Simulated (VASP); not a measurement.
# HgF3 (Fm-3m) in VASP: a series of runs

HgF3 is run at these levels: PBEsol, LDA; tasks: single point.

Everything below comes from runs of VASP 6.6.1. Logs are shortened: lines on timing, memory, paths and dates and some standing lists are left out, and cuts for length are marked.

## (1) The cell of the first run

The structure is cubic, space group Fm-3m (No. 225). The conventional cell has a = 5.726 Å, b = 5.726 Å, c = 5.726 Å, α = 90.00°, β = 90.00°, γ = 90.00°. Within 3.3 Å of Hg (site symmetry m-3m) lie 14 F at 2.48 to 2.86 Å. F (site symmetry -43m) has 4 Hg at 2.48 Å and 10 F at 2.48 to 2.86 Å within 3.3 Å. F (site symmetry m-3m) has 8 F at 2.48 Å and 6 Hg at 2.86 Å within 3.3 Å.

## (2) Single point, PBEsol, collinear spin

Input file INCAR:

```
SYSTEM = HgF3
  PREC = Accurate
  ENCUT = 520
  EDIFF = 1E-6
  ISMEAR = 0
  SIGMA = 0.1
  LREAL = .FALSE.
  LASPH = .TRUE.
  NELM = 150
  ALGO = Normal
  ISIF = 2
  LWAVE = .FALSE.
  LCHARG = .FALSE.
  ISPIN = 2
  MAGMOM = 0 0 0 -1
  LORBIT = 11
  GGA = PS
  NBANDS = 28
```

Input file KPOINTS:

```
Automatic mesh
0
G
  12 12 12
  0 0 0
```

Input file POSCAR:

```
HgF3
1.0
    0.0000000000      2.8631710000      2.8631710000
    2.8631710000      0.0000000000      2.8631710000
    2.8631710000      2.8631710000      0.0000000000
Hg F
1 3
Direct
    0.0000000000      0.0000000000      0.0000000000
    0.2500000000      0.2500000000      0.2500000000
    0.7500000000      0.7500000000      0.7500000000
    0.5000000000      0.5000000000      0.5000000000
```

Potentials or basis: VASP PAW PBE potentials, release 64 (Hg, F).

The run is started by

```console
$ cat potpaw_PBE.64/Hg/POTCAR potpaw_PBE.64/F/POTCAR > POTCAR
$ mpirun -np 1 vasp_std > vasp.out
```

OUTCAR:

```text
SYSTEM = HgF3
   PREC = Accurate
   ENCUT = 520
   EDIFF = 1E-6
   ISMEAR = 0
   LREAL = .FALSE.
   LASPH = .TRUE.
   NELM = 150
   ISIF = 2
   ISPIN = 2
   LORBIT = 11
   GGA = PS

 ion  position               nearest neighbor table
   1  0.000  0.000  0.000-   2 2.48   3 2.48   3 2.48   3 2.48   3 2.48   2 2.48   2 2.48   2 2.48
                             4 2.86   4 2.86   4 2.86   4 2.86   4 2.86   4 2.86
   2  0.250  0.250  0.250-   1 2.48   1 2.48   1 2.48   1 2.48
   3  0.750  0.750  0.750-   1 2.48   1 2.48   1 2.48   1 2.48
   4  0.500  0.500  0.500-   1 2.86   1 2.86   1 2.86   1 2.86   1 2.86   1 2.86

  LATTYP: Found a face centered cubic cell.
 ALAT       =     5.7263420000

  Lattice vectors:

 A1 = (   0.0000000000,   2.8631710000,   2.8631710000)
 A2 = (   2.8631710000,   0.0000000000,   2.8631710000)
 A3 = (   2.8631710000,   2.8631710000,   0.0000000000)

Analysis of symmetry for initial positions (statically):
=====================================================================
 Subroutine PRICEL returns:
 Original cell was already a primitive cell.

 Routine SETGRP: Setting up the symmetry group for a
 face centered cubic supercell.

 Subroutine GETGRP returns: Found 48 space group operations
 (whereof 48 operations were pure point group operations)
 out of a pool of 48 trial point group operations.

The static configuration has the point symmetry O_h .

Analysis of symmetry for dynamics (positions and initial velocities):
=====================================================================
 Subroutine PRICEL returns:
 Original cell was already a primitive cell.

 Routine SETGRP: Setting up the symmetry group for a
 face centered cubic supercell.

 Subroutine GETGRP returns: Found 48 space group operations
 (whereof 48 operations were pure point group operations)
 out of a pool of 48 trial point group operations.

The dynamic configuration has the point symmetry O_h .

Analysis of structural, dynamic, and magnetic symmetry:
=====================================================================
 Subroutine PRICEL returns:
 Original cell was already a primitive cell.

 Routine SETGRP: Setting up the symmetry group for a
 face centered cubic supercell.

 Subroutine GETGRP returns: Found 48 space group operations
 (whereof 48 operations were pure point group operations)
 out of a pool of 48 trial point group operations.

The overall configuration has the point symmetry O_h .

 Subroutine INISYM returns: Found 48 space group operations
 (whereof 48 operations are pure point group operations),
 and found     1 'primitive' translations

----------------------------------------------------------------------------------------

                                     Primitive cell

  volume of cell :      46.9431

  direct lattice vectors                    reciprocal lattice vectors
     0.000000000  2.863171000  2.863171000    -0.174631554  0.174631554  0.174631554
     2.863171000  0.000000000  2.863171000     0.174631554 -0.174631554  0.174631554
     2.863171000  2.863171000  0.000000000     0.174631554  0.174631554 -0.174631554

  length of vectors
     4.049135260  4.049135260  4.049135260     0.302470723  0.302470723  0.302470723

  position of ions in fractional coordinates (direct lattice)
     0.000000000  0.000000000  0.000000000
     0.250000000  0.250000000  0.250000000
     0.750000000  0.750000000  0.750000000
     0.500000000  0.500000000  0.500000000

  ion indices of the primitive-cell ions
   primitive index   ion index
                 1           1
                 2           2
                 3           3
                 4           4

----------------------------------------------------------------------------------------

 KPOINTS: Automatic mesh

Automatic generation of k-mesh.
 Grid dimensions read from file:
 generate k-points for:   12   12   12

 Generating k-lattice:

  Cartesian coordinates                     Fractional coordinates (reciprocal lattice)
    -0.014552629  0.014552629  0.014552629     0.083333333  0.000000000  0.000000000
     0.014552629 -0.014552629  0.014552629     0.000000000  0.083333333  0.000000000
     0.014552629  0.014552629 -0.014552629     0.000000000  0.000000000  0.083333333

  Length of vectors
     0.025205894  0.025205894  0.025205894

  Shift w.r.t. Gamma in fractional coordinates (k-lattice)
     0.000000000  0.000000000  0.000000000

 Subroutine IBZKPT returns following result:
 ===========================================

 Found     72 irreducible k-points:

 Following reciprocal coordinates:
            Coordinates               Weight
  0.000000  0.000000  0.000000      1.000000
  0.083333  0.000000  0.000000      8.000000
  0.166667  0.000000  0.000000      8.000000
  0.250000  0.000000  0.000000      8.000000
  0.333333  0.000000  0.000000      8.000000
  0.416667  0.000000  0.000000      8.000000
[... 16 lines left out ...]
  0.500000  0.166667  0.000000     24.000000
 -0.416667  0.166667  0.000000     24.000000
 [... further k-points ...]
   k-points           NKPTS =     72   k-points in BZ     NKDIM =     72   number of bands    NBANDS=     28
   number of dos      NEDOS =    301   number of ions     NIONS =      4
   total plane-waves  NPLWV =  27000
   dimension x,y,z NGX =    30 NGY =   30 NGZ =   30
   dimension x,y,z NGXF=    60 NGYF=   60 NGZF=   60
   ions per type =               1   3
   NGX,Y,Z   is equivalent  to a cutoff of  12.32, 12.32, 12.32 a.u.
   NGXF,Y,Z  is equivalent  to a cutoff of  24.63, 24.63, 24.63 a.u.
 SYSTEM =  HgF3
   PREC   = accura    normal or accurate (medium, high low for compatibility)
   ISTART =      0    job   : 0-new  1-cont  2-samecut
   ICHARG =      2    charge: 1-file 2-atom 10-const
   ISPIN  =      2    spin polarized calculation?
   LNONCOLLINEAR =      F non collinear calculations
   LSORBIT =      F    spin-orbit coupling
   LASPH  =      T    aspherical Exc in radial PAW
   ENCUT  =  520.0 eV  38.22 Ry    6.18 a.u.   7.53  7.53  7.53*2*pi/ulx,y,z
   NELM   =    150;   NELMIN=  2; NELMDL= -5     # of ELM steps
   EDIFF  = 0.1E-05   stopping-criterion for ELM
   LREAL  =      F    real-space projection
[... 7 lines left out ...]
   TEBEG  =    0.0;   TEEND  =   0.0 temperature during run
   PSTRESS=    0.0 pullay stress
   NELECT =      33.0000    total number of electrons
   NUPDOWN=      -1.0000    fix difference up-down
   EMIN   =  10.00;   EMAX   =-10.00  energy-range for DOS
   EFERMI =   0.00;   METHOD = LEGACY
   ISMEAR =     0;   SIGMA  =   0.10  broadening in eV -4-tet -1-fermi 0-gaus
   EFERMI_NEDOS =   21; number of points for ismear=-14 and -15
   IALGO  =     38    algorithm
   IMIX   =      4    mixing-type and parameters
     AMIX     =   0.40;   BMIX     =  1.00
     AMIX_MAG =   1.60;   BMIX_MAG =  1.00
  volume/ion in A,a.u.               =      11.74        79.20
  Fermi-wavevector in a.u.,A,eV,Ry     =   1.455645  2.750771 28.829424  2.118903
  Thomas-Fermi vector in A             =   2.572656
   LORBIT       =     11    0 simple, 1 ext, 2 COOP (PROOUT), +10 PAW based schemes
   GGA     = PS    functional components
   LHFCALC =     F    Hartree Fock is set to
   AEXX    =    0.0000 exact exchange contribution
   IVDW    =     0    specifies the selected vdW correction
   LEPSILON=     F    determine dielectric tensor
   LRPA    =     F    only Hartree local field effects (RPA)
 spin polarized calculation
 Gauss-broadening in eV      SIGMA  =   0.10
  energy-cutoff  :      520.00
  volume of cell :       46.94
 maximum number of plane-waves:      1284
   NGX = 15   NGY = 15   NGZ = 15

 number of electron      33.0000000 magnetization      -1.0000000

 number of electron      33.0000006 magnetization       0.9993212

 Free energy of the ion-electron system (eV)
  ---------------------------------------------------
  ext. energy  EPLUGINS =         0.00000000
  ---------------------------------------------------
  free energy    TOTEN  =        -9.64818197 eV

  energy without entropy =       -9.62193091  energy(sigma->0) =       -9.63505644

 E-fermi :  -0.6684     XC(G=0): -11.4111

 val. band max:       -0.6707220602   @ k =   0.5000   0.3333   0.0833
 cond. band min:      -0.6669318395   @ k =   0.4167   0.2500   0.0000
 fundamental gap:      0.0037902207
 Fermi energy:        -0.6684070146

 spin component 1

 k-point     1 :       0.0000    0.0000    0.0000
  band No.  band energies     occupation
      1     -22.2647      1.00000
      2     -21.0840      1.00000
      3     -20.5303      1.00000
      4      -5.8484      1.00000
      5      -5.8484      1.00000
      6      -5.8484      1.00000
[... 20 lines left out ...]
     27      20.0083      0.00000
     28      23.0790      0.00000

 k-point     2 :       0.0833    0.0000    0.0000
  band No.  band energies     occupation
      1     -22.2383      1.00000
      2     -21.0965      1.00000
      3     -20.5465      1.00000
      4      -5.8276      1.00000
      5      -5.8276      1.00000
      6      -5.8028      1.00000
[... 20 lines left out ...]
     27      20.4157      0.00000
     28      22.8653      0.00000

 k-point     3 :       0.1667    0.0000    0.0000
  band No.  band energies     occupation
      1     -22.1618      1.00000
      2     -21.1318      1.00000
      3     -20.5925      1.00000
      4      -5.7766      1.00000
      5      -5.7766      1.00000
      6      -5.6552      1.00000
[... 616 lines left out ...]
      3     -20.8645      1.00000
      4      -5.6113      1.00000
      5      -5.5099      1.00000
      6      -5.2162      1.00000
[... 20 lines left out ...]
     27      20.9625      0.00000
     28      23.7004      0.00000

 k-point    24 :      -0.4167    0.1667    0.0000
  band No.  band energies     occupation
      1     -21.6089      1.00000
      2     -21.4194      1.00000
      3     -20.8707      1.00000
      4      -5.5798      1.00000
      5      -5.5671      1.00000
      6      -5.1561      1.00000
[... 20 lines left out ...]
     27      21.1265      0.00000
     28      22.9116      0.00000

 [... further k-points ...]

 spin component 2

 k-point     1 :       0.0000    0.0000    0.0000
  band No.  band energies     occupation
      1     -21.7877      1.00000
      2     -20.6878      1.00000
      3     -19.7240      1.00000
      4      -5.7147      1.00000
      5      -5.7147      1.00000
      6      -5.7147      1.00000
[... 20 lines left out ...]
     27      20.1174      0.00000
     28      23.2502      0.00000

 k-point     2 :       0.0833    0.0000    0.0000
  band No.  band energies     occupation
      1     -21.7612      1.00000
      2     -20.7008      1.00000
      3     -19.7400      1.00000
      4      -5.6927      1.00000
      5      -5.6927      1.00000
      6      -5.6637      1.00000
[... 20 lines left out ...]
     27      20.5250      0.00000
     28      23.0307      0.00000

 k-point     3 :       0.1667    0.0000    0.0000
  band No.  band energies     occupation
      1     -21.6849      1.00000
      2     -20.7374      1.00000
      3     -19.7852      1.00000
      4      -5.6374      1.00000
      5      -5.6374      1.00000
      6      -5.5028      1.00000
[... 616 lines left out ...]
      3     -20.0438      1.00000
      4      -5.4355      1.00000
      5      -5.3475      1.00000
      6      -4.9534      1.00000
[... 20 lines left out ...]
     27      21.0474      0.00000
     28      23.7515      0.00000

 k-point    24 :      -0.4167    0.1667    0.0000
  band No.  band energies     occupation
      1     -21.1410      1.00000
      2     -21.0322      1.00000
      3     -20.0498      1.00000
      4      -5.4011      1.00000
      5      -5.3974      1.00000
      6      -4.8876      1.00000
[... 20 lines left out ...]
     27      21.2040      0.00000
     28      22.9458      0.00000

 [... further k-points ...]

------------------------ aborting loop because EDIFF is reached ----------------------------------------

  FORCE on cell =-STRESS in cart. coord.  units (eV):
  Direction    XX          YY          ZZ          XY          YZ          ZX
  --------------------------------------------------------------------------------------
  -------------------------------------------------------------------------------------
  Total       -1.2654136     -1.2654136     -1.2654136     -0.0000000      0.0000000      0.0000000
  in kB      -43.1888102    -43.1888102    -43.1888102     -0.0000000      0.0000000      0.0000000
  external PRESSURE =     -43.1888102 kB  Pullay stress =       0.0000000 kB

 VOLUME and BASIS-vectors are now :
 -----------------------------------------------------------------------------
  energy-cutoff  :      520.00
  volume of cell :       46.94
      direct lattice vectors                 reciprocal lattice vectors
     0.000000000  2.863171000  2.863171000    -0.174631554  0.174631554  0.174631554
     2.863171000  0.000000000  2.863171000     0.174631554 -0.174631554  0.174631554
     2.863171000  2.863171000  0.000000000     0.174631554  0.174631554 -0.174631554

 POSITION                                       TOTAL-FORCE (eV/Angst)
 -----------------------------------------------------------------------------------
      0.00000      0.00000      0.00000         0.000000      0.000000      0.000000
      1.43159      1.43159      1.43159         0.000000      0.000000      0.000000
      4.29476      4.29476      4.29476        -0.000000     -0.000000     -0.000000
      2.86317      2.86317      2.86317         0.000000      0.000000      0.000000
 -----------------------------------------------------------------------------------
    total drift:                                0.000000     -0.000000      0.000000

  FREE ENERGIE OF THE ION-ELECTRON SYSTEM (eV)
  ---------------------------------------------------
  free  energy   TOTEN  =        -9.6481819689 eV

  energy  without entropy=       -9.6219309149  energy(sigma->0) =       -9.63505644

 total charge

# of ion       s       p       d       tot
------------------------------------------
    1        0.353   0.188   9.499  10.040
    2        1.750   4.209   0.000   5.959
    3        1.750   4.209   0.000   5.959
    4        1.755   4.150   0.000   5.905
--------------------------------------------------
tot          5.609  12.755   9.499  27.863

 magnetization (x)

# of ion       s       p       d       tot
------------------------------------------
    1       -0.017  -0.006   0.077   0.054
    2        0.000   0.205   0.000   0.206
    3        0.000   0.205   0.000   0.206
    4        0.002   0.474   0.000   0.476
--------------------------------------------------
tot         -0.014   0.879   0.077   0.942
```

Run time: 2.9 min. Hardware: 1 thread of Intel Xeon Platinum 8259CL at 2.50GHz (Skylake/Cascade Lake), shared host; peak memory 0.28 GiB.

Results:

| Item | Value |
| --- | --- |
| Free energy | -9.6482 eV |
| Pressure | -4.3 GPa |
| Band gap on the k mesh | zero (filled and empty bands overlap) |
| Net moment | 1.00 μB per cell |
| Site moments | Hg +0.05; F +0.21, +0.48 (each value once) μB |
| Valence electrons inside the program's atomic spheres | Hg 10.04; F 5.96, 5.91 (each value once) |

Levels at points of the mesh, in eV from the Fermi level:
Spin up:
```tsv
k point	band 14	band 15	band 16	band 17	band 18	band 19	band 20	band 21
(0.00, 0.00, 0.00)	-1.19	-0.77	-0.77	-0.77	1.03	12.33	12.33	12.33
(0.50, 0.00, 0.00)	-1.65	-0.94	-0.34	-0.34	4.02	9.46	11.93	11.93
(0.50, 0.50, 0.00)	-0.86	-0.86	-0.83	-0.83	4.10	9.55	12.79	12.79
```
Spin down:
```csv
k point,band 13,band 14,band 15,band 16,band 17,band 18,band 19,band 20
"(0.00, 0.00, 0.00)",-0.55,-0.55,-0.50,-0.50,-0.50,1.07,12.39,12.39
"(0.50, 0.00, 0.00)",-1.15,-1.15,-0.17,0.23,0.23,4.21,9.56,11.96
"(0.50, 0.50, 0.00)",-1.09,-0.52,-0.52,-0.04,-0.04,4.23,9.70,12.92
```

Caveat: the cell stands under tension; the PAW data sets were made with another functional, which shifts forces and pressure a little; spin-orbit coupling is left out, which moves the levels of the heavy elements.

(Continued in part 2 of 2.)
